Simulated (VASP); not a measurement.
# SnMo (Fm-3m) in VASP: single point with r2SCAN

Aim: the single point of SnMo with r2SCAN.

Program: VASP 6.6.1. These are calculated values, not measurements. Logs are shortened: lines on timing, memory, paths and dates and some standing lists are left out, and cuts for length are marked.

## 1. The cell of the first run

Symmetry: Fm-3m, No. 225, cubic system. Conventional cell: a = 5.496 Å, b = 5.496 Å, c = 5.496 Å, α = 90.00°, β = 90.00°, γ = 90.00°. Within 3.6 Å of Sn (site symmetry m-3m) lie 6 Mo at 2.75 Å. Within 3.6 Å of Mo (site symmetry m-3m) lie 6 Sn at 2.75 Å.

## 2. Single point, r2SCAN

POSCAR

```
SnMo
1.0
    0.0000000000      2.7479477800      2.7479477800
    2.7479477800      0.0000000000      2.7479477800
    2.7479477800      2.7479477800      0.0000000000
Sn Mo
1 1
Direct
    0.5000000000      0.5000000000      0.5000000000
    0.0000000000      0.0000000000      0.0000000000
```

INCAR.step1

```
ALGO     = Normal         # electronic algorithm
EDIFF    = 1E-5           # SCF threshold, eV
ENCUT    = 550            # plane-wave cutoff, eV
GGA      = PE             # functional
GGA_COMPAT= False        
ISMEAR   = 1              # smearing method
LASPH    = True           # aspherical terms in the spheres
LCHARG   = False          # write CHGCAR
LREAL    = False          # projectors in reciprocal space
LWAVE    = True           # write WAVECAR
NBANDS   = 21             # bands
NELM     = 120            # most SCF steps
PREC     = Accurate       # precision mode
SIGMA    = 0.2699         # smearing width, eV
```

INCAR.step2

```
ALGO     = Normal         # electronic algorithm
EDIFF    = 1E-6           # SCF threshold, eV
ENCUT    = 550            # plane-wave cutoff, eV
GGA_COMPAT= False        
ISIF     = 2              # what is computed and relaxed
ISMEAR   = 1              # smearing method
ISTART   = 1            
LASPH    = True           # aspherical terms in the spheres
LCHARG   = True           # write CHGCAR
LELF     = True           # ELF
LMIXTAU  = True         
LREAL    = False          # projectors in reciprocal space
LVHAR    = True         
LWAVE    = False          # write WAVECAR
METAGGA  = R2SCAN         # meta-GGA
NBANDS   = 21             # bands
NELM     = 120            # most SCF steps
PREC     = Accurate       # precision mode
SIGMA    = 0.2699         # smearing width, eV
```

KPOINTS

```
k-points
0
Gamma
  11 11 11
```

Potentials or basis: VASP PAW PBE potentials, release 64 (Sn_d, Mo_sv).

The run is started by

```sh
$ cat potpaw_PBE.64/Sn_d/POTCAR potpaw_PBE.64/Mo_sv/POTCAR > POTCAR
$ cp INCAR.step1 INCAR
$ mpirun -np 1 vasp_std > vasp.out
$ cp INCAR.step2 INCAR
$ mpirun -np 1 vasp_std > vasp.out
```

OUTCAR:

```text
EDIFF = 1E-6
   ENCUT = 550
   ISIF = 2
   ISMEAR = 1
   ISTART = 1
   LASPH = True
   LREAL = False
   METAGGA = R2SCAN
   NELM = 120
   PREC = Accurate

 ion  position               nearest neighbor table
   1  0.500  0.500  0.500-   2 2.75   2 2.75   2 2.75   2 2.75   2 2.75   2 2.75
   2  0.000  0.000  0.000-   1 2.75   1 2.75   1 2.75   1 2.75   1 2.75   1 2.75

  LATTYP: Found a face centered cubic cell.
 ALAT       =     5.4958955600

  Lattice vectors:

 A1 = (   0.0000000000,   2.7479477800,   2.7479477800)
 A2 = (   2.7479477800,   0.0000000000,   2.7479477800)
 A3 = (   2.7479477800,   2.7479477800,   0.0000000000)

Analysis of symmetry for initial positions (statically):
=====================================================================
 Subroutine PRICEL returns:
 Original cell was already a primitive cell.

 Routine SETGRP: Setting up the symmetry group for a
 face centered cubic supercell.

 Subroutine GETGRP returns: Found 48 space group operations
 (whereof 48 operations were pure point group operations)
 out of a pool of 48 trial point group operations.

The static configuration has the point symmetry O_h .

Analysis of symmetry for dynamics (positions and initial velocities):
=====================================================================
 Subroutine PRICEL returns:
 Original cell was already a primitive cell.

 Routine SETGRP: Setting up the symmetry group for a
 face centered cubic supercell.

 Subroutine GETGRP returns: Found 48 space group operations
 (whereof 48 operations were pure point group operations)
 out of a pool of 48 trial point group operations.

The dynamic configuration has the point symmetry O_h .

 Subroutine INISYM returns: Found 48 space group operations
 (whereof 48 operations are pure point group operations),
 and found     1 'primitive' translations

----------------------------------------------------------------------------------------

                                     Primitive cell

  volume of cell :      41.5007

  direct lattice vectors                    reciprocal lattice vectors
     0.000000000  2.747947780  2.747947780    -0.181953967  0.181953967  0.181953967
     2.747947780  0.000000000  2.747947780     0.181953967 -0.181953967  0.181953967
     2.747947780  2.747947780  0.000000000     0.181953967  0.181953967 -0.181953967

  length of vectors
     3.886185019  3.886185019  3.886185019     0.315153516  0.315153516  0.315153516

  position of ions in fractional coordinates (direct lattice)
     0.500000000  0.500000000  0.500000000
     0.000000000  0.000000000  0.000000000

  ion indices of the primitive-cell ions
   primitive index   ion index
                 1           1
                 2           2

----------------------------------------------------------------------------------------

 KPOINTS: k-points

Automatic generation of k-mesh.
 Grid dimensions read from file:
 generate k-points for:   11   11   11

 Generating k-lattice:

  Cartesian coordinates                     Fractional coordinates (reciprocal lattice)
    -0.016541270  0.016541270  0.016541270     0.090909091  0.000000000  0.000000000
     0.016541270 -0.016541270  0.016541270     0.000000000  0.090909091  0.000000000
     0.016541270  0.016541270 -0.016541270     0.000000000  0.000000000  0.090909091

  Length of vectors
     0.028650320  0.028650320  0.028650320

  Shift w.r.t. Gamma in fractional coordinates (k-lattice)
     0.000000000  0.000000000  0.000000000

 Subroutine IBZKPT returns following result:
 ===========================================

 Found     56 irreducible k-points:

 Following reciprocal coordinates:
            Coordinates               Weight
  0.000000  0.000000  0.000000      1.000000
  0.090909  0.000000  0.000000      8.000000
  0.181818  0.000000  0.000000      8.000000
  0.272727  0.000000  0.000000      8.000000
  0.363636  0.000000  0.000000      8.000000
  0.454545  0.000000  0.000000      8.000000
[... 16 lines left out ...]
 -0.272727  0.181818  0.000000     24.000000
 -0.181818  0.181818  0.000000     12.000000
 [... further k-points ...]
   k-points           NKPTS =     56   k-points in BZ     NKDIM =     56   number of bands    NBANDS=     21
   number of dos      NEDOS =    301   number of ions     NIONS =      2
   total plane-waves  NPLWV =  27000
   dimension x,y,z NGX =    30 NGY =   30 NGZ =   30
   dimension x,y,z NGXF=    60 NGYF=   60 NGZF=   60
   ions per type =               1   1
   NGX,Y,Z   is equivalent  to a cutoff of  12.83, 12.83, 12.83 a.u.
   NGXF,Y,Z  is equivalent  to a cutoff of  25.67, 25.67, 25.67 a.u.
 SYSTEM =  unknown system
   PREC   = accura    normal or accurate (medium, high low for compatibility)
   ISTART =      1    job   : 0-new  1-cont  2-samecut
   ICHARG =      0    charge: 1-file 2-atom 10-const
   ISPIN  =      1    spin polarized calculation?
   LNONCOLLINEAR =      F non collinear calculations
   LSORBIT =      F    spin-orbit coupling
   LASPH  =      T    aspherical Exc in radial PAW
   ENCUT  =  550.0 eV  40.42 Ry    6.36 a.u.   7.43  7.43  7.43*2*pi/ulx,y,z
   NELM   =    120;   NELMIN=  2; NELMDL=  0     # of ELM steps
   EDIFF  = 0.1E-05   stopping-criterion for ELM
   LREAL  =      F    real-space projection
   EDIFFG = 0.1E-04   stopping-criterion for IOM
   NSW    =      0    number of steps for IOM
   IBRION =     -1    ionic relax: 0-MD 1-quasi-New 2-CG
   NFREE  =      0    steps in history (QN), initial steepest desc. (CG)
   ISIF   =      2    stress and relaxation
   ISYM   =      2    0-nonsym 1-usesym 2-fastsym
   POTIM  = 0.5000    time-step for ionic-motion
   TEBEG  =    0.0;   TEEND  =   0.0 temperature during run
   PSTRESS=    0.0 pullay stress
   NELECT =      28.0000    total number of electrons
   NUPDOWN=      -1.0000    fix difference up-down
   EMIN   =  10.00;   EMAX   =-10.00  energy-range for DOS
   EFERMI =   0.00;   METHOD = LEGACY
   ISMEAR =     1;   SIGMA  =   0.27  broadening in eV -4-tet -1-fermi 0-gaus
   EFERMI_NEDOS =   21; number of points for ismear=-14 and -15
   IALGO  =     38    algorithm
   IMIX   =      4    mixing-type and parameters
     AMIX     =   0.40;   BMIX     =  1.00
     AMIX_MAG =   1.60;   BMIX_MAG =  1.00
  volume/ion in A,a.u.               =      20.75       140.03
  Fermi-wavevector in a.u.,A,eV,Ry     =   1.435850  2.713363 28.050653  2.061665
  Thomas-Fermi vector in A             =   2.555103
   LORBIT       =      0    0 simple, 1 ext, 2 COOP (PROOUT), +10 PAW based schemes
   METAGGA = R2SCAN    functional components
   LHFCALC =     F    Hartree Fock is set to
   AEXX    =    0.0000 exact exchange contribution
   IVDW    =     0    specifies the selected vdW correction
   LEPSILON=     F    determine dielectric tensor
   LRPA    =     F    only Hartree local field effects (RPA)
 non-spin polarized calculation
 Methfessel and Paxton  Order N= 1 SIGMA  =   0.27
  energy-cutoff  :      550.00
  volume of cell :       41.50
 maximum number of plane-waves:      1243
 NGX is ok and might be reduce to    30

 number of electron      27.9999995 magnetization

 Free energy of the ion-electron system (eV)
  ---------------------------------------------------
  ext. energy  EPLUGINS =         0.00000000
  ---------------------------------------------------
  free energy    TOTEN  =       -48.86043689 eV

  energy without entropy =      -48.84774921  energy(sigma->0) =      -48.85620767

 E-fermi :   9.8992     XC(G=0): -12.6156

 val. band max:        9.8983916869   @ k =  -0.4545   0.1818   0.0909
 cond. band min:       9.9165440181   @ k =  -0.3636   0.3636   0.0909
 fundamental gap:      0.0181523312
 Fermi energy:         9.8992016383

 k-point     1 :       0.0000    0.0000    0.0000
  band No.  band energies     occupation
      1     -53.0014      2.00000
      2     -26.4009      2.00000
      3     -26.4009      2.00000
      4     -26.4009      2.00000
      5     -12.0134      2.00000
      6     -12.0134      2.00000
[... 13 lines left out ...]
     20      19.9662      0.00000
     21      23.0602      0.00000

 k-point     2 :       0.0909    0.0000    0.0000
  band No.  band energies     occupation
      1     -53.0011      2.00000
      2     -26.4063      2.00000
      3     -26.4023      2.00000
      4     -26.4023      2.00000
      5     -12.0076      2.00000
      6     -12.0076      2.00000
[... 13 lines left out ...]
     20      20.4263      0.00000
     21      22.0750      0.00000

 k-point     3 :       0.1818    0.0000    0.0000
  band No.  band energies     occupation
      1     -53.0002      2.00000
      2     -26.4208      2.00000
      3     -26.4061      2.00000
      4     -26.4061      2.00000
      5     -11.9923      2.00000
      6     -11.9923      2.00000
[... 13 lines left out ...]
     20      20.4488      0.00000
     21      21.1023      0.00000

 k-point     4 :       0.2727    0.0000    0.0000
  band No.  band energies     occupation
      1     -52.9991      2.00000
      2     -26.4396      2.00000
      3     -26.4110      2.00000
      4     -26.4110      2.00000
      5     -11.9727      2.00000
      6     -11.9727      2.00000
[... 13 lines left out ...]
     20      19.8508      0.00000
     21      19.8508      0.00000

 k-point     5 :       0.3636    0.0000    0.0000
  band No.  band energies     occupation
      1     -52.9980      2.00000
      2     -26.4569      2.00000
      3     -26.4155      2.00000
      4     -26.4155      2.00000
      5     -11.9552      2.00000
      6     -11.9552      2.00000
[... 13 lines left out ...]
     20      18.8143      0.00000
     21      18.8144      0.00000
[... 382 lines left out ...]
     20      20.2591      0.00000
     21      20.7988      0.00000

 k-point    22 :      -0.3636    0.1818    0.0000
  band No.  band energies     occupation
      1     -52.9971      2.00000
      2     -26.4586      2.00000
      3     -26.4270      2.00000
      4     -26.4197      2.00000
      5     -11.9698      2.00000
      6     -11.9404      2.00000
[... 13 lines left out ...]
     20      20.0636      0.00000
     21      20.5061      0.00000

 k-point    23 :      -0.2727    0.1818    0.0000
  band No.  band energies     occupation
      1     -52.9978      2.00000
      2     -26.4509      2.00000
      3     -26.4227      2.00000
      4     -26.4166      2.00000
      5     -11.9790      2.00000
      6     -11.9436      2.00000
[... 13 lines left out ...]
     20      19.4599      0.00000
     21      19.8909      0.00000

 k-point    24 :      -0.1818    0.1818    0.0000
  band No.  band energies     occupation
      1     -52.9987      2.00000
      2     -26.4401      2.00000
      3     -26.4160      2.00000
      4     -26.4125      2.00000
      5     -11.9874      2.00000
      6     -11.9566      2.00000
[... 13 lines left out ...]
     20      18.8579      0.00000
     21      19.7061      0.00000

 [... further k-points ...]

------------------------ aborting loop because EDIFF is reached ----------------------------------------

  FORCE on cell =-STRESS in cart. coord.  units (eV):
  Direction    XX          YY          ZZ          XY          YZ          ZX
  --------------------------------------------------------------------------------------
  -------------------------------------------------------------------------------------
  Total        0.0145294      0.0145294      0.0145294      0.0000000      0.0000000      0.0000000
  in kB        0.5609206      0.5609206      0.5609206      0.0000000      0.0000000      0.0000000
  external PRESSURE =       0.5609206 kB  Pullay stress =       0.0000000 kB

 VOLUME and BASIS-vectors are now :
 -----------------------------------------------------------------------------
  energy-cutoff  :      550.00
  volume of cell :       41.50
      direct lattice vectors                 reciprocal lattice vectors
     0.000000000  2.747947780  2.747947780    -0.181953967  0.181953967  0.181953967
     2.747947780  0.000000000  2.747947780     0.181953967 -0.181953967  0.181953967
     2.747947780  2.747947780  0.000000000     0.181953967  0.181953967 -0.181953967

 POSITION                                       TOTAL-FORCE (eV/Angst)
 -----------------------------------------------------------------------------------
      2.74795      2.74795      2.74795         0.000000      0.000000      0.000000
      0.00000      0.00000      0.00000        -0.000000     -0.000000     -0.000000
 -----------------------------------------------------------------------------------
    total drift:                                0.000000      0.000000      0.000000

  FREE ENERGIE OF THE ION-ELECTRON SYSTEM (eV)
  ---------------------------------------------------
  free  energy   TOTEN  =       -48.8604368949 eV

  energy  without entropy=      -48.8477492059  energy(sigma->0) =      -48.85620767
```

Wall time 6.6 min (1 thread of Intel Xeon (Emerald Rapids), shared host); peak memory 0.2 GiB.

Results:

* Free energy: -48.8604 eV
* Pressure: 0.1 GPa
* Band gap on the k mesh: zero (bands 14 and 15 overlap by 1.35 eV)

Caveat: the PAW data sets were made with another functional, which shifts forces and pressure a little; spin-orbit coupling is left out, which moves the levels of the heavy elements.
